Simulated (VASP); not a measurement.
# BeH2 (P-6m2) in VASP: single point with PBE

Aim: the single point of BeH2 with PBE.

Everything below comes from runs of VASP 6.6.1. Logs are shortened: lines on timing, memory, paths and dates and some standing lists are left out, and cuts for length are marked.

### 1 The cell of the first run

The structure is hexagonal, space group P-6m2 (No. 187). Conventional cell: a = 3.899 Å, b = 3.899 Å, c = 6.367 Å, α = 90.00°, β = 90.00°, γ = 120.00°. Be (site symmetry 3m) has 4 H at 1.19 to 1.53 Å within 1.6 Å. Within 1.2 Å of Be (site symmetry 3m) lie 4 H at 0.87 to 1.19 Å. H (site symmetry m) has 1 Be at 0.87 Å within 1.2 Å. Within 1.6 Å of H (site symmetry -6m2) lie 2 Be at 1.19 Å. Within 1.6 Å of H (site symmetry -6m2) lie 2 Be at 1.19 Å.

### 2 Single point, PBE

INCAR reads:

```
SYSTEM = BeH2
PREC     = Accurate       ! precision mode
ENCUT    = 520            ! plane-wave cutoff, eV
EDIFF    = 1E-7           ! SCF threshold, eV
ISMEAR   = 0              ! smearing method
SIGMA    = 0.1            ! smearing width, eV
LREAL    = .FALSE.        ! projectors in reciprocal space
LASPH    = .TRUE.         ! aspherical terms in the spheres
NELM     = 100            ! most SCF steps
ALGO     = Normal         ! electronic algorithm
ISIF     = 2              ! what is computed and relaxed
LWAVE    = .FALSE.        ! write WAVECAR
LCHARG   = .FALSE.        ! write CHGCAR
GGA      = PE             ! functional
NBANDS   = 20             ! bands
```

KPOINTS reads:

```
regular mesh
0
G
  6 6 4
  0 0 0
```

POSCAR reads:

```
BeH2
1.0
    3.8990254600      0.0000000000      0.0000000000
   -1.9495127300      3.3766551000      0.0000000000
    0.0000000000      0.0000000000      6.3670822600
Be H
4 8
Direct
    0.3333333300      0.6666666700      0.6874999900
    0.6666666700      0.3333333300      0.1874999900
    0.6666666700      0.3333333300      0.8125000100
    0.3333333300      0.6666666700      0.3125000100
    0.9174920200      0.4587460100      0.7832730900
    0.5412539900      0.4587460100      0.7832730900
    0.5412539900      0.0825079800      0.7832730900
    0.3333333300      0.6666666700      0.5000000000
    0.6666666700      0.3333333300      0.0000000000
    0.5412539900      0.0825079800      0.2167269100
    0.5412539900      0.4587460100      0.2167269100
    0.9174920200      0.4587460100      0.2167269100
```

Potentials or basis: VASP PAW PBE potentials, release 64 (Be, H).

Started as:

```
$ cat potpaw_PBE.64/Be/POTCAR potpaw_PBE.64/H/POTCAR > POTCAR
$ mpirun -np 1 vasp_std > vasp.out
```

OUTCAR:

```text
SYSTEM = BeH2
   PREC = Accurate
   ENCUT = 520
   EDIFF = 1E-7
   ISMEAR = 0
   LREAL = .FALSE.
   LASPH = .TRUE.
   NELM = 100
   ISIF = 2
   GGA = PE

 ion  position               nearest neighbor table
   1  0.333  0.667  0.687-   8 1.19   5 1.53   7 1.53   6 1.53   4 2.39   3 2.39   3 2.39   3 2.39

   2  0.667  0.333  0.187-  12 0.87  10 0.87  11 0.87   9 1.19   3 2.39   4 2.39   4 2.39   4 2.39

   3  0.667  0.333  0.813-   5 0.87   7 0.87   6 0.87   9 1.19   2 2.39   1 2.39   1 2.39   1 2.39

   4  0.333  0.667  0.313-   8 1.19  12 1.53  10 1.53  11 1.53   1 2.39   2 2.39   2 2.39   2 2.39

   5  0.917  0.459  0.783-   3 0.87   1 1.53
   6  0.541  0.459  0.783-   3 0.87   1 1.53
   7  0.541  0.083  0.783-   3 0.87   1 1.53
   8  0.333  0.667  0.500-   1 1.19   4 1.19
   9  0.667  0.333  0.000-   2 1.19   3 1.19
  10  0.541  0.083  0.217-   2 0.87   4 1.53
  11  0.541  0.459  0.217-   2 0.87   4 1.53
  12  0.917  0.459  0.217-   2 0.87   4 1.53

  LATTYP: Found a hexagonal cell.
 ALAT       =     3.8990254600
 C/A-ratio  =     1.6329932506

  Lattice vectors:

 A1 = (   3.8990254600,   0.0000000000,   0.0000000000)
 A2 = (  -1.9495127300,   3.3766551000,   0.0000000000)
 A3 = (   0.0000000000,   0.0000000000,   6.3670822600)

Analysis of symmetry for initial positions (statically):
=====================================================================
 Subroutine PRICEL returns:
 Original cell was already a primitive cell.

 Routine SETGRP: Setting up the symmetry group for a
 hexagonal supercell.

 Subroutine GETGRP returns: Found 12 space group operations
 (whereof 12 operations were pure point group operations)
 out of a pool of 24 trial point group operations.

The static configuration has the point symmetry D_3h.

Analysis of symmetry for dynamics (positions and initial velocities):
=====================================================================
 Subroutine PRICEL returns:
 Original cell was already a primitive cell.

 Routine SETGRP: Setting up the symmetry group for a
 hexagonal supercell.

 Subroutine GETGRP returns: Found 12 space group operations
 (whereof 12 operations were pure point group operations)
 out of a pool of 24 trial point group operations.

The dynamic configuration has the point symmetry D_3h.

 Subroutine INISYM returns: Found 12 space group operations
 (whereof 12 operations are pure point group operations),
 and found     1 'primitive' translations

----------------------------------------------------------------------------------------

                                     Primitive cell

  volume of cell :      83.8269

  direct lattice vectors                    reciprocal lattice vectors
     3.899025460  0.000000000  0.000000000     0.256474345  0.148075532  0.000000000
    -1.949512730  3.376655100  0.000000000     0.000000000  0.296151064  0.000000000
     0.000000000  0.000000000  6.367082260     0.000000000  0.000000000  0.157057811

  length of vectors
     3.899025460  3.899025461  6.367082260     0.296151064  0.296151064  0.157057811

  position of ions in fractional coordinates (direct lattice)
     0.333333330  0.666666670  0.687499990
     0.666666670  0.333333330  0.187499990
     0.666666670  0.333333330  0.812500010
     0.333333330  0.666666670  0.312500010
     0.917492020  0.458746010  0.783273090
     0.541253990  0.458746010  0.783273090
     0.541253990  0.082507980  0.783273090
     0.333333330  0.666666670  0.500000000
     0.666666670  0.333333330  0.000000000
     0.541253990  0.082507980  0.216726910
     0.541253990  0.458746010  0.216726910
     0.917492020  0.458746010  0.216726910

  ion indices of the primitive-cell ions
   primitive index   ion index
                 1           1
                 2           2
                 3           3
                 4           4
                 5           5
                 6           6
                 7           7
                 8           8
                 9           9
                10          10
                11          11
                12          12

----------------------------------------------------------------------------------------

 KPOINTS: regular mesh

Automatic generation of k-mesh.
 Grid dimensions read from file:
 generate k-points for:    6    6    4

 Generating k-lattice:

  Cartesian coordinates                     Fractional coordinates (reciprocal lattice)
     0.042745724  0.024679255  0.000000000     0.166666667  0.000000000  0.000000000
     0.000000000  0.049358511  0.000000000     0.000000000  0.166666667  0.000000000
     0.000000000  0.000000000  0.039264453     0.000000000  0.000000000  0.250000000

  Length of vectors
     0.049358511  0.049358511  0.039264453

  Shift w.r.t. Gamma in fractional coordinates (k-lattice)
     0.000000000  0.000000000  0.000000000

 Subroutine IBZKPT returns following result:
 ===========================================

 Found     21 irreducible k-points:

 Following reciprocal coordinates:
            Coordinates               Weight
  0.000000  0.000000  0.000000      1.000000
  0.166667  0.000000  0.000000      6.000000
  0.333333  0.000000  0.000000      6.000000
  0.500000  0.000000  0.000000      3.000000
  0.166667  0.166667  0.000000      6.000000
  0.333333  0.166667  0.000000     12.000000
[... 13 lines left out ...]
  0.333333  0.166667  0.500000     12.000000
  0.333333  0.333333  0.500000      2.000000
   k-points           NKPTS =     21   k-points in BZ     NKDIM =     21   number of bands    NBANDS=     20
   number of dos      NEDOS =    301   number of ions     NIONS =     12
   total plane-waves  NPLWV =  43200
   dimension x,y,z NGX =    30 NGY =   30 NGZ =   48
   dimension x,y,z NGXF=    60 NGYF=   60 NGZF=   96
   ions per type =               4   8
   NGX,Y,Z   is equivalent  to a cutoff of  12.79, 12.79, 12.53 a.u.
   NGXF,Y,Z  is equivalent  to a cutoff of  25.58, 25.58, 25.07 a.u.
 SYSTEM =  BeH2
   PREC   = accura    normal or accurate (medium, high low for compatibility)
   ISTART =      0    job   : 0-new  1-cont  2-samecut
   ICHARG =      2    charge: 1-file 2-atom 10-const
   ISPIN  =      1    spin polarized calculation?
   LNONCOLLINEAR =      F non collinear calculations
   LSORBIT =      F    spin-orbit coupling
   LASPH  =      T    aspherical Exc in radial PAW
   ENCUT  =  520.0 eV  38.22 Ry    6.18 a.u.   7.25  7.25 11.84*2*pi/ulx,y,z
   NELM   =    100;   NELMIN=  2; NELMDL= -5     # of ELM steps
   EDIFF  = 0.1E-06   stopping-criterion for ELM
   LREAL  =      F    real-space projection
   EDIFFG = 0.1E-05   stopping-criterion for IOM
   NSW    =      0    number of steps for IOM
   IBRION =     -1    ionic relax: 0-MD 1-quasi-New 2-CG
   NFREE  =      0    steps in history (QN), initial steepest desc. (CG)
   ISIF   =      2    stress and relaxation
   ISYM   =      2    0-nonsym 1-usesym 2-fastsym
   POTIM  = 0.5000    time-step for ionic-motion
   TEBEG  =    0.0;   TEEND  =   0.0 temperature during run
   PSTRESS=    0.0 pullay stress
   NELECT =      16.0000    total number of electrons
   NUPDOWN=      -1.0000    fix difference up-down
   EMIN   =  10.00;   EMAX   =-10.00  energy-range for DOS
   EFERMI =   0.00;   METHOD = LEGACY
   ISMEAR =     0;   SIGMA  =   0.10  broadening in eV -4-tet -1-fermi 0-gaus
   EFERMI_NEDOS =   21; number of points for ismear=-14 and -15
   IALGO  =     38    algorithm
   IMIX   =      4    mixing-type and parameters
     AMIX     =   0.40;   BMIX     =  1.00
     AMIX_MAG =   1.60;   BMIX_MAG =  1.00
  volume/ion in A,a.u.               =       6.99        47.14
  Fermi-wavevector in a.u.,A,eV,Ry     =   0.942585  1.781227 12.088314  0.888466
  Thomas-Fermi vector in A             =   2.070209
   LORBIT       =      0    0 simple, 1 ext, 2 COOP (PROOUT), +10 PAW based schemes
   GGA     = PE    functional components
   LHFCALC =     F    Hartree Fock is set to
   AEXX    =    0.0000 exact exchange contribution
   IVDW    =     0    specifies the selected vdW correction
   LEPSILON=     F    determine dielectric tensor
   LRPA    =     F    only Hartree local field effects (RPA)
 non-spin polarized calculation
 Gauss-broadening in eV      SIGMA  =   0.10
  energy-cutoff  :      520.00
  volume of cell :       83.83
 maximum number of plane-waves:      2277
 NGX is ok and might be reduce to    30
   NGX = 15   NGY = 15   NGZ = 23

 number of electron      15.9999998 magnetization

 Free energy of the ion-electron system (eV)
  ---------------------------------------------------
  ext. energy  EPLUGINS =         0.00000000
  ---------------------------------------------------
  free energy    TOTEN  =       -19.86312486 eV

  energy without entropy =      -19.86312486  energy(sigma->0) =      -19.86312486

 E-fermi :  -2.0176     XC(G=0):  -7.7772

 val. band max:       -2.4387244129   @ k =   0.0000   0.0000   0.0000
 cond. band min:       3.9229952266   @ k =   0.5000   0.0000   0.5000
 fundamental gap:      6.3617196395
 Fermi energy:        -2.0176415134

 k-point     1 :       0.0000    0.0000    0.0000
  band No.  band energies     occupation
      1      -9.2374      2.00000
      2      -7.2313      2.00000
      3      -6.5087      2.00000
      4      -3.4311      2.00000
      5      -3.4311      2.00000
      6      -2.8011      2.00000
[... 12 lines left out ...]
     19      11.5945      0.00000
     20      12.0100      0.00000

 k-point     2 :       0.1667    0.0000    0.0000
  band No.  band energies     occupation
      1      -9.0213      2.00000
      2      -7.0329      2.00000
      3      -6.4547      2.00000
      4      -3.8774      2.00000
      5      -3.5702      2.00000
      6      -3.2061      2.00000
[... 429 lines left out ...]
 k-point    21 :       0.3333    0.3333    0.5000
  band No.  band energies     occupation
      1      -7.3096      2.00000
      2      -7.0183      2.00000
      3      -6.0569      2.00000
      4      -5.5459      2.00000
      5      -4.3432      2.00000
      6      -4.0563      2.00000
[... 12 lines left out ...]
     19      12.9146      0.00000
     20      13.2202      0.00000

------------------------ aborting loop because EDIFF is reached ----------------------------------------

  FORCE on cell =-STRESS in cart. coord.  units (eV):
  Direction    XX          YY          ZZ          XY          YZ          ZX
  --------------------------------------------------------------------------------------
  -------------------------------------------------------------------------------------
  Total       42.7977639     42.7977640     17.3522496      0.0000000      0.0000000      0.0000000
  in kB      817.9908133    817.9908141    331.6523927      0.0000000      0.0000000      0.0000000
  external PRESSURE =     655.8780067 kB  Pullay stress =       0.0000000 kB

 VOLUME and BASIS-vectors are now :
 -----------------------------------------------------------------------------
  energy-cutoff  :      520.00
  volume of cell :       83.83
      direct lattice vectors                 reciprocal lattice vectors
     3.899025460  0.000000000  0.000000000     0.256474345  0.148075532  0.000000000
    -1.949512730  3.376655100  0.000000000     0.000000000  0.296151064  0.000000000
     0.000000000  0.000000000  6.367082260     0.000000000  0.000000000  0.157057811

 POSITION                                       TOTAL-FORCE (eV/Angst)
 -----------------------------------------------------------------------------------
     -0.00000      2.25110      4.37737        -0.000000     -0.000000      4.745233
      1.94951      1.12555      1.19383        -0.000000     -0.000000     -9.998184
      1.94951      1.12555      5.17325        -0.000000     -0.000000      9.998184
     -0.00000      2.25110      1.98971        -0.000000     -0.000000     -4.745233
      2.68299      1.54903      4.98716        17.291326      9.983151     -4.878074
      1.21603      1.54903      4.98716       -17.291326      9.983151     -4.878074
      1.94951      0.27860      4.98716        -0.000000    -19.966303     -4.878074
     -0.00000      2.25110      3.18354        -0.000000     -0.000000     -0.000000
      1.94951      1.12555      0.00000        -0.000000     -0.000000     -0.000000
      1.94951      0.27860      1.37992        -0.000000    -19.966303      4.878074
      1.21603      1.54903      1.37992       -17.291326      9.983151      4.878074
      2.68299      1.54903      1.37992        17.291326      9.983151      4.878074
 -----------------------------------------------------------------------------------
    total drift:                               -0.000000      0.000000     -0.000000

  FREE ENERGIE OF THE ION-ELECTRON SYSTEM (eV)
  ---------------------------------------------------
  free  energy   TOTEN  =       -19.8631248620 eV

  energy  without entropy=      -19.8631248620  energy(sigma->0) =      -19.86312486
```

It took 87 s on 1 thread of Intel Xeon 6975P-C, shared host; peak memory 0.2 GiB.

What came out:

| Property | Result |
| --- | --- |
| Free energy | -19.8631 eV |
| Pressure | 65.6 GPa |
| Largest force | 20.554 eV/Å |
| Band gap on the k mesh | 6.36 eV, indirect (least direct gap 6.47 eV) |

Forces in eV/Å, atoms in the order of the input:
```
Be    0.000   0.000   4.745
Be    0.000   0.000  -9.998
Be    0.000   0.000   9.998
Be    0.000   0.000  -4.745
H    17.291   9.983  -4.878
H   -17.291   9.983  -4.878
H     0.000 -19.966  -4.878
H     0.000   0.000   0.000
H     0.000   0.000   0.000
H     0.000 -19.966   4.878
H   -17.291   9.983   4.878
H    17.291   9.983   4.878
```

Stress tensor (GPa, compression positive):
```
81.80  0.00  0.00
 0.00 81.80  0.00
 0.00  0.00 33.17
```

Levels at points of the mesh, in eV from the valence-band top:
```
           k point  band 5  band 6  band 7  band 8  band 9  band 10  band 11  band 12
(0.00, 0.00, 0.00)   -0.99   -0.36   -0.36    0.00    7.79     7.79     7.87     8.53
(0.50, 0.00, 0.00)   -2.40   -1.50   -0.80   -0.49    6.73     8.42     8.66     9.35
(0.00, 0.00, 0.50)   -0.86   -0.62   -0.53   -0.53    7.93     8.16     8.25     8.25
(0.50, 0.00, 0.50)   -1.72   -1.32   -1.02   -0.11    6.36     8.12     8.54     8.95
```

Caveat: forces of over 1 eV/Å act on the atoms, so gaps and moduli don't describe the material at rest.
